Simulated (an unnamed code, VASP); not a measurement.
# Hg in VASP and in the unnamed code

INCAR

```
SYSTEM = Hg
ALGO = Normal ; EDIFF = 1E-7
EDIFFG = -0.01 ; ENCUT = 550
GGA = RP ; GGA_COMPAT = .False.
IBRION = 2 ; ISIF = 3
ISMEAR = -1 ; LASPH = .True.
LCHARG = .False. ; LREAL = .False.
LWAVE = .False. ; NELM = 120
NELMIN = 4 ; NSW = 80
PREC = Accurate ; SIGMA = 0.1
```

Contents of KPOINTS:

```
k-points
0
Gamma
  12 12 12
  0 0 0
```

File POSCAR:

```
Hg
1.0
   -1.7934065524      1.7934065524      1.7934065524
    1.7934065524     -1.7934065524      1.7934065524
    1.7934065524      1.7934065524     -1.7934065524
Hg
1
Direct
    0.0000000000      0.0000000000      0.0000000000
```

Input for the unnamed code:

```yaml
crystal:
  lattice:
    - [-1.7934065524, 1.7934065524, 1.7934065524]
    - [1.7934065524, -1.7934065524, 1.7934065524]
    - [1.7934065524, 1.7934065524, -1.7934065524]
  atoms:
    - { symbol: Hg, position: [0.0, 0.0, 0.0] }
hamiltonian:
  xc: rpbe
  pseudopotentials:
    kind: paw
    paw:
      Hg: "pseudopotentials/Hg.paw"
basis:
  ecutwfc: 420
  fft_grid_basis: typed
kpoints:
  mp_grid: { grid: [12, 12, 12], shift: [0, 0, 0] }
magnetization:
  spin_polarized: false
scf:
  occupations: { method: fermi_dirac, width: 0.1 }
relax:
  max_steps: 60
  f_tol: 0.01
  cell: {}
output:
  write_density: true
  write_potential: true
  elf: true
  volumetric_format: npy
```

Alike in both runs: task relaxation of cell and atoms; functional RPBE; k mesh 12 × 12 × 12; occupations fermi-dirac, width 0.1 eV; no spin polarisation.

|  | VASP | unnamed code |
| --- | --- | --- |
| version | VASP 6.6.1 | unnamed code |
| potentials or method | VASP PAW PBE potentials, release 64 (Hg_sv_GW), cutoff 550 eV | plane waves (420 eV) with PAW, scalar-relativistic |
| valence electrons in the cell | 20 | 20 |

|  | VASP | unnamed code | unnamed code less VASP |
| --- | --- | --- | --- |
| relaxed volume (Å³/atom) | 30.27 | 103.13 | +72.865 |
| relaxed length of the cell vector where the two differ most in proportion (Å) | 3.400 | 5.117 | +1.7165 |

VASP's potentials were made for PBE, not for RPBE. One of these differences is far larger than is usual between the two programs; its cause wasn't traced.

Spin-orbit coupling is off throughout. Noted on VASP's run: the volume moved by over 15 %.

Cost of the runs:

|  | VASP | unnamed code |
| --- | --- | --- |
| wall time | not given | 29 s |
| run on | 1 core | 2 threads |
| processor | Intel Xeon Platinum 8375C (Ice Lake) | AMD EPYC 7R32 (Zen 2) |
| launch command | `mpirun -np 1 vasp_std > vasp.out` | not recorded |

Each run was timed once on a shared host, so it is rough. The unnamed code's time covers its whole relaxation, of 31 steps. The unnamed code was a development build. These times show the scale of the cost.
